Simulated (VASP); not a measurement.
# As (Im-3m) in VASP: single point with PBE

Aim: the single point of As with PBE.

Everything below comes from runs of VASP 6.6.1. Logs are shortened: lines on timing, memory, paths and dates and some standing lists are left out, and cuts for length are marked.

**1. The cell of the first run**

Symmetry: Im-3m, No. 229, cubic system. The conventional cell has a = 3.364 Å, b = 3.364 Å, c = 3.364 Å, α = 90.00°, β = 90.00°, γ = 90.00°. As (site symmetry m-3m) has 14 As at 2.91 to 3.36 Å within 3.8 Å.

This isn't the form of As at room conditions, which is rhombohedral.

**2. Single point, PBE**

INCAR reads:

```
SYSTEM = As
  ALGO = Normal
  EDIFF = 1E-6
  ENCUT = 500
  GGA = PE
  GGA_COMPAT = .False.
  ISIF = 2
  ISMEAR = -1
  LASPH = .True.
  LCHARG = .False.
  LREAL = .False.
  LWAVE = .False.
  NBANDS = 8
  NELM = 120
  PREC = Accurate
  SIGMA = 0.1
```

KPOINTS reads:

```
k-points
0
Gamma
  7 7 7
  0 0 0
```

POSCAR reads:

```
As
1.0
   -1.6821220761      1.6821220761      1.6821220761
    1.6821220761     -1.6821220761      1.6821220761
    1.6821220761      1.6821220761     -1.6821220761
As
1
Direct
    0.0000000000      0.0000000000      0.0000000000
```

Potentials or basis: VASP PAW PBE potentials, release 64 (As).

The run is started by

```
> cat potpaw_PBE.64/As/POTCAR > POTCAR
> mpirun -np 1 vasp_std > vasp.out
```

OUTCAR:

```text
SYSTEM = As
   EDIFF = 1E-6
   ENCUT = 500
   GGA = PE
   ISIF = 2
   ISMEAR = -1
   LASPH = .True.
   LREAL = .False.
   NELM = 120
   PREC = Accurate

 ion  position               nearest neighbor table
   1  0.000  0.000  0.000-

  LATTYP: Found a body centered cubic cell.
 ALAT       =     3.3642441522

  Lattice vectors:

 A1 = (  -1.6821220761,   1.6821220761,   1.6821220761)
 A2 = (   1.6821220761,  -1.6821220761,   1.6821220761)
 A3 = (   1.6821220761,   1.6821220761,  -1.6821220761)

Analysis of symmetry for initial positions (statically):
=====================================================================
 Subroutine PRICEL returns:
 Original cell was already a primitive cell.

 Routine SETGRP: Setting up the symmetry group for a
 body centered cubic supercell.

 Subroutine GETGRP returns: Found 48 space group operations
 (whereof 48 operations were pure point group operations)
 out of a pool of 48 trial point group operations.

The static configuration has the point symmetry O_h .

Analysis of symmetry for dynamics (positions and initial velocities):
=====================================================================
 Subroutine PRICEL returns:
 Original cell was already a primitive cell.

 Routine SETGRP: Setting up the symmetry group for a
 body centered cubic supercell.

 Subroutine GETGRP returns: Found 48 space group operations
 (whereof 48 operations were pure point group operations)
 out of a pool of 48 trial point group operations.

The dynamic configuration has the point symmetry O_h .

 Subroutine INISYM returns: Found 48 space group operations
 (whereof 48 operations are pure point group operations),
 and found     1 'primitive' translations

----------------------------------------------------------------------------------------

                                     Primitive cell

  volume of cell :      19.0385

  direct lattice vectors                    reciprocal lattice vectors
    -1.682122076  1.682122076  1.682122076     0.000000000  0.297243587  0.297243587
     1.682122076 -1.682122076  1.682122076     0.297243587  0.000000000  0.297243587
     1.682122076  1.682122076 -1.682122076     0.297243587  0.297243587  0.000000000

  length of vectors
     2.913520900  2.913520900  2.913520900     0.420365912  0.420365912  0.420365912

  position of ions in fractional coordinates (direct lattice)
     0.000000000  0.000000000  0.000000000

  ion indices of the primitive-cell ions
   primitive index   ion index
                 1           1

----------------------------------------------------------------------------------------

 KPOINTS: k-points

Automatic generation of k-mesh.
 Grid dimensions read from file:
 generate k-points for:    7    7    7

 Generating k-lattice:

  Cartesian coordinates                     Fractional coordinates (reciprocal lattice)
     0.000000000  0.042463370  0.042463370     0.142857143  0.000000000  0.000000000
     0.042463370  0.000000000  0.042463370     0.000000000  0.142857143  0.000000000
     0.042463370  0.042463370  0.000000000     0.000000000  0.000000000  0.142857143

  Length of vectors
     0.060052273  0.060052273  0.060052273

  Shift w.r.t. Gamma in fractional coordinates (k-lattice)
     0.000000000  0.000000000  0.000000000

 Subroutine IBZKPT returns following result:
 ===========================================

 Found     20 irreducible k-points:

 Following reciprocal coordinates:
            Coordinates               Weight
  0.000000  0.000000  0.000000      1.000000
  0.142857  0.000000  0.000000     12.000000
  0.285714  0.000000  0.000000     12.000000
  0.428571  0.000000  0.000000     12.000000
  0.142857  0.142857  0.000000     24.000000
  0.285714  0.142857 -0.000000     48.000000
[... 12 lines left out ...]
 -0.428571 -0.428571  0.285714      8.000000
 -0.428571  0.428571  0.428571      6.000000
   k-points           NKPTS =     20   k-points in BZ     NKDIM =     20   number of bands    NBANDS=      8
   number of dos      NEDOS =    301   number of ions     NIONS =      1
   total plane-waves  NPLWV =  13824
   dimension x,y,z NGX =    24 NGY =   24 NGZ =   24
   dimension x,y,z NGXF=    48 NGYF=   48 NGZF=   48
   ions per type =               1
   NGX,Y,Z   is equivalent  to a cutoff of  13.69, 13.69, 13.69 a.u.
   NGXF,Y,Z  is equivalent  to a cutoff of  27.39, 27.39, 27.39 a.u.
 SYSTEM =  As
   PREC   = accura    normal or accurate (medium, high low for compatibility)
   ISTART =      0    job   : 0-new  1-cont  2-samecut
   ICHARG =      2    charge: 1-file 2-atom 10-const
   ISPIN  =      1    spin polarized calculation?
   LNONCOLLINEAR =      F non collinear calculations
   LSORBIT =      F    spin-orbit coupling
   LASPH  =      T    aspherical Exc in radial PAW
   ENCUT  =  500.0 eV  36.75 Ry    6.06 a.u.   5.31  5.31  5.31*2*pi/ulx,y,z
   NELM   =    120;   NELMIN=  2; NELMDL= -5     # of ELM steps
   EDIFF  = 0.1E-05   stopping-criterion for ELM
   LREAL  =      F    real-space projection
[... 7 lines left out ...]
   TEBEG  =    0.0;   TEEND  =   0.0 temperature during run
   PSTRESS=    0.0 pullay stress
   NELECT =       5.0000    total number of electrons
   NUPDOWN=      -1.0000    fix difference up-down
   EMIN   =  10.00;   EMAX   =-10.00  energy-range for DOS
   EFERMI =   0.00;   METHOD = LEGACY
   ISMEAR =    -1;   SIGMA  =   0.10  broadening in eV -4-tet -1-fermi 0-gaus
   EFERMI_NEDOS =   21; number of points for ismear=-14 and -15
   IALGO  =     38    algorithm
   IMIX   =      4    mixing-type and parameters
     AMIX     =   0.40;   BMIX     =  1.00
     AMIX_MAG =   1.60;   BMIX_MAG =  1.00
  volume/ion in A,a.u.               =      19.04       128.48
  Fermi-wavevector in a.u.,A,eV,Ry     =   1.048385  1.981160 14.954305  1.099110
  Thomas-Fermi vector in A             =   2.183304
   LORBIT       =      0    0 simple, 1 ext, 2 COOP (PROOUT), +10 PAW based schemes
   GGA     = PE    functional components
   LHFCALC =     F    Hartree Fock is set to
   AEXX    =    0.0000 exact exchange contribution
   IVDW    =     0    specifies the selected vdW correction
   LEPSILON=     F    determine dielectric tensor
   LRPA    =     F    only Hartree local field effects (RPA)
 non-spin polarized calculation
  energy-cutoff  :      500.00
  volume of cell :       19.04
 maximum number of plane-waves:       493
 NGX is ok and might be reduce to    24

 number of electron       4.9999999 magnetization

 Free energy of the ion-electron system (eV)
  ---------------------------------------------------
  ext. energy  EPLUGINS =         0.00000000
  ---------------------------------------------------
  free energy    TOTEN  =        -4.15703425 eV

  energy without entropy =       -4.11827926  energy(sigma->0) =       -4.13765676

 E-fermi :   6.5521     XC(G=0): -10.7709

 val. band max:        6.4926841364   @ k =  -0.2857   0.2857   0.2857
 cond. band min:       6.5557885037   @ k =  -0.4286   0.4286   0.2857
 fundamental gap:      0.0631043673
 Fermi energy:         6.5520863478

 k-point     1 :       0.0000    0.0000    0.0000
  band No.  band energies     occupation
      1      -8.5909      2.00000
      2      12.3726      0.00000
      3      12.3726      0.00000
      4      12.3726      0.00000
      5      19.5105      0.00000
      6      19.5105      0.00000
      7      19.5105      0.00000
      8      21.0744      0.00000

 k-point     2 :       0.1429    0.0000    0.0000
  band No.  band energies     occupation
      1      -8.0851      2.00000
      2       9.5152      0.00000
      3      11.2058      0.00000
      4      12.0759      0.00000
      5      17.7328      0.00000
      6      17.8541      0.00000
      7      21.2288      0.00000
      8      21.2761      0.00000

 k-point     3 :       0.2857    0.0000    0.0000
  band No.  band energies     occupation
      1      -6.6035      2.00000
      2       4.8066      2.00000
      3       9.5147      0.00000
      4      11.4071      0.00000
      5      15.4452      0.00000
      6      16.0257      0.00000
      7      21.6984      0.00000
      8      22.6095      0.00000

 k-point     4 :       0.4286    0.0000    0.0000
  band No.  band energies     occupation
      1      -4.4548      2.00000
      2       0.8227      2.00000
      3       8.5371      0.00000
      4      10.8943      0.00000
      5      14.3297      0.00000
      6      15.0671      0.00000
      7      23.6597      0.00000
      8      24.8601      0.00000

 k-point     5 :       0.1429    0.1429    0.0000
  band No.  band energies     occupation
      1      -7.0891      2.00000
      2       6.6490      0.54998
      3       8.9818      0.00000
      4      10.9659      0.00000
      5      16.8158      0.00000
      6      17.7263      0.00000
      7      20.8272      0.00000
      8      21.8175      0.00000

 k-point     6 :       0.2857    0.1429   -0.0000
  band No.  band energies     occupation
      1      -5.2125      2.00000
      2       2.8485      2.00000
      3       6.8827      0.07075
      4      10.0676      0.00000
      5      15.7980      0.00000
      6      17.8897      0.00000
      7      21.0854      0.00000
      8      25.2710      0.00000

 k-point     7 :       0.4286    0.1429    0.0000
  band No.  band energies     occupation
      1      -3.5681      2.00000
      2       0.3785      2.00000
      3       6.2586      1.89907
      4       9.7173      0.00000
      5      15.3552      0.00000
      6      17.9418      0.00000
      7      22.7583      0.00000
      8      23.4929      0.00000

 k-point     8 :       0.2857    0.2857    0.0000
  band No.  band energies     occupation
      1      -3.3785      2.00000
      2       1.7474      2.00000
      3       3.4825      2.00000
      4       9.3360      0.00000
      5      16.7637      0.00000
      6      19.2081      0.00000
      7      22.0128      0.00000
      8      24.6292      0.00000

 k-point     9 :       0.1429    0.1429    0.1429
  band No.  band energies     occupation
      1      -5.6641      2.00000
      2       4.1567      2.00000
      3       7.4943      0.00016
      4       7.4943      0.00016
      5      19.1837      0.00000
      6      19.1837      0.00000
      7      22.8645      0.00000
      8      23.7589      0.00000

 k-point    10 :       0.2857    0.1429    0.1429
  band No.  band energies     occupation
      1      -3.7043      2.00000
      2       1.6680      2.00000
      3       5.1275      2.00000
      4       6.6251      0.65051
      5      19.8328      0.00000
      6      19.9422      0.00000
      7      25.5443      0.00000
      8      25.5975      0.00000

 k-point    11 :      -0.1429    0.1429    0.1429
  band No.  band energies     occupation
      1      -7.5819      2.00000
      2       9.1846      0.00000
      3       9.9751      0.00000
      4       9.9751      0.00000
      5      16.5903      0.00000
      6      19.6844      0.00000
      7      19.6844      0.00000
      8      20.4690      0.00000

 k-point    12 :       0.2857    0.2857    0.1429
  band No.  band energies     occupation
      1      -2.7847      2.00000
      2       2.5193      2.00000
      3       2.5193      2.00000
      4       5.5628      1.99990
      5      21.0508      0.00000
      6      24.0049      0.00000
      7      24.0049      0.00000
      8      26.8565      0.00000

 k-point    13 :      -0.2857    0.2857    0.1429
  band No.  band energies     occupation
      1      -6.1110      2.00000
      2       5.1427      2.00000
      3       8.2468      0.00000
      4       9.4309      0.00000
      5      15.2951      0.00000
      6      18.2645      0.00000
      7      19.1713      0.00000
      8      24.3390      0.00000

 k-point    14 :      -0.4286    0.4286    0.1429
  band No.  band energies     occupation
      1      -3.9928      2.00000
      2       1.2991      2.00000
      3       7.2616      0.00166
      4       9.0215      0.00000
      5      15.6312      0.00000
      6      17.3263      0.00000
      7      19.3249      0.00000
      8      21.6756      0.00000

 k-point    15 :      -0.2857    0.4286    0.1429
  band No.  band energies     occupation
      1      -4.2931      2.00000
      2       3.1675      2.00000
      3       5.2078      2.00000
      4       9.4432      0.00000
      5      14.7151      0.00000
      6      17.3174      0.00000
      7      20.4615      0.00000
      8      23.1159      0.00000

 k-point    16 :      -0.4286   -0.4286    0.1429
  band No.  band energies     occupation
      1      -2.7746      2.00000
      2       1.3686      2.00000
      3       4.1203      2.00000
      4       9.5883      0.00000
      5      15.4636      0.00000
      6      17.4785      0.00000
      7      17.5663      0.00000
      8      23.6342      0.00000

 k-point    17 :      -0.2857    0.2857    0.2857
  band No.  band energies     occupation
      1      -4.6808      2.00000
      2       5.5310      1.99993
      3       6.4927      1.28858
      4       6.4927      1.28857
      5      12.4741      0.00000
      6      19.5941      0.00000
      7      22.6032      0.00000
      8      22.6032      0.00000

 k-point    18 :      -0.4286    0.4286    0.2857
  band No.  band energies     occupation
      1      -2.6756      2.00000
      2       2.6298      2.00000
      3       5.4994      1.99995
      4       6.5558      0.98149
      5      12.4901      0.00000
      6      15.7254      0.00000
      7      22.0331      0.00000
      8      23.1212      0.00000

 k-point    19 :      -0.4286   -0.4286    0.2857
  band No.  band energies     occupation
      1      -1.5533      2.00000
      2       3.1522      2.00000
      3       3.1522      2.00000
      4       7.0141      0.01951
      5      12.7736      0.00000
      6      12.7736      0.00000
      7      22.0773      0.00000
      8      28.1629      0.00000

 k-point    20 :      -0.4286    0.4286    0.4286
  band No.  band energies     occupation
      1      -0.9505      2.00000
      2       4.0908      2.00000
      3       4.5023      2.00000
      4       4.5023      2.00000
      5      10.4150      0.00000
      6      11.8009      0.00000
      7      27.6975      0.00000
      8      27.7028      0.00000

------------------------ aborting loop because EDIFF is reached ----------------------------------------

  FORCE on cell =-STRESS in cart. coord.  units (eV):
  Direction    XX          YY          ZZ          XY          YZ          ZX
  --------------------------------------------------------------------------------------
  -------------------------------------------------------------------------------------
  Total        0.1638744      0.1638744      0.1638744      0.0000000      0.0000000     -0.0000000
  in kB       13.7907888     13.7907888     13.7907888      0.0000000      0.0000000     -0.0000000
  external PRESSURE =      13.7907888 kB  Pullay stress =       0.0000000 kB

 VOLUME and BASIS-vectors are now :
 -----------------------------------------------------------------------------
  energy-cutoff  :      500.00
  volume of cell :       19.04
      direct lattice vectors                 reciprocal lattice vectors
    -1.682122076  1.682122076  1.682122076     0.000000000  0.297243587  0.297243587
     1.682122076 -1.682122076  1.682122076     0.297243587  0.000000000  0.297243587
     1.682122076  1.682122076 -1.682122076     0.297243587  0.297243587  0.000000000

 POSITION                                       TOTAL-FORCE (eV/Angst)
 -----------------------------------------------------------------------------------
      0.00000      0.00000      0.00000        -0.000000      0.000000      0.000000
 -----------------------------------------------------------------------------------
    total drift:                                0.000000      0.000000      0.000000

  FREE ENERGIE OF THE ION-ELECTRON SYSTEM (eV)
  ---------------------------------------------------
  free  energy   TOTEN  =        -4.1570342548 eV

  energy  without entropy=       -4.1182792596  energy(sigma->0) =       -4.13765676
```

It took 3 s on 1 thread of Intel Xeon 8481C, shared host; peak memory 0.13 GiB.

What came out:

```yaml
Free_energy: -4.1570 eV
Pressure: 1.4 GPa
Band_gap_on_the_k_mesh: zero (an odd number of electrons rules out a gap without spin polarisation)
```

Levels at points of the mesh, in eV from the Fermi level:
| k point | band 1 | band 2 | band 3 | band 4 | band 5 | band 6 | band 7 |
| --- | --- | --- | --- | --- | --- | --- | --- |
| (0.00, 0.00, 0.00) | -15.14 | 5.82 | 5.82 | 5.82 | 12.96 | 12.96 | 12.96 |

Caveat: the k points lie up to 0.38 Å⁻¹ apart, too coarse for converged energies and pressures of a metal; an odd number of electrons without spin polarisation forces a metal; a magnetic or distorted state may lie lower.

The gap in the log of VASP goes by the Fermi energy; the results here count the filled bands.